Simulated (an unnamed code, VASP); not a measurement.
## Cu: VASP beside the unnamed code

Contents of INCAR:

```
PREC     = Accurate       # precision mode
ENCUT    = 820            # plane-wave cutoff, eV
EDIFF    = 1E-6           # SCF threshold, eV
ISMEAR   = 0              # smearing method
SIGMA    = 0.15           # smearing width, eV
LREAL    = F              # projectors in reciprocal space
LASPH    = T              # aspherical terms in the spheres
NELM     = 120            # most SCF steps
ALGO     = Normal         # electronic algorithm
ISIF     = 2              # what is computed and relaxed
LWAVE    = F              # write WAVECAR
LCHARG   = F              # write CHGCAR
GGA      = PS             # functional
NBANDS   = 26             # bands
GGA_COMPAT= F
```

KPOINTS

```
Automatic mesh
0
Gamma
  14 14 14
```

File POSCAR:

```
Cu
1.0
    1.2147975457     -3.9598457492      0.0000000000
    1.2147975457      3.9598457492      0.0000000000
    0.0000000000      0.0000000000      2.4677050578
Cu
2
Direct
    0.1338530443      0.8661469557      0.2500000000
    0.8661469557      0.1338530443      0.7500000000
```

Input for the unnamed code:

```yaml
crystal:
  lattice:
    - [1.2147975456, -3.9598457502, 0.0]
    - [1.2147975456, 3.9598457502, 0.0]
    - [0.0, 0.0, 2.4677050577]
  atoms:
    - { symbol: Cu, position: [0.1338530444, 0.8661469556, 0.25] }
    - { symbol: Cu, position: [0.8661469556, 0.1338530444, 0.75] }
basis:
  ecutwfc: 420
kpoints:
  mp_grid: { grid: [14, 14, 14] }
hamiltonian:
  xc: pbesol
scf:
  occupations: { method: gaussian, width: 0.15 }
output:
  forces: true
  stress: true
  eigenvalues: true
  write_density: true
  write_potential: true
  elf: true
  volumetric_format: npy
```

Alike in both runs: task single point; functional PBEsol; k mesh 14 × 14 × 14; occupations gaussian, width 0.15 eV; no spin polarisation.

```csv
,VASP,unnamed code
version,VASP 6.6.1,unnamed code
potentials or method,"VASP PAW PBE potentials, release 64 (Cu_sv_GW)","scalar-relativistic, plane waves, PAW"
plane-wave cutoff (eV),820,420
valence electrons in the cell,38,38
```

|  | VASP | unnamed code | unnamed code less VASP |
| --- | --- | --- | --- |
| gap on the k mesh at the Fermi level (eV) | none | none | - |
| pressure (GPa) | -1.4 | 0.1 | +1.49 |
| traceless stress, the component that is largest in VASP (GPa) | -0.26 | -0.26 | +0.004 |
| rms of the force components (eV/Å) | 0.004 | 0.001 | -0.0027 |

VASP's potentials were made for PBE, not for PBEsol. Atom by atom the forces differ by 0.003 eV/Å (rms over components). A gap of «none» marks a metal or a gap that the smearing closes. The functional is the same, so the differences come from potentials, cutoffs and numerics.

Cost of the runs:

- unnamed code: 4.7 s of wall time on 2 threads of an Intel Xeon 6975P-C (Granite Rapids), started by `dft run input.yaml --threads 2 --pin off --max-ram 5120MiB --backend cpu --events-out ev --progress --plain --runs-dir out`.

Each run was timed once on a host shared with other jobs, which can slow it. A time includes anything else that the run computed. The unnamed code was a development build.
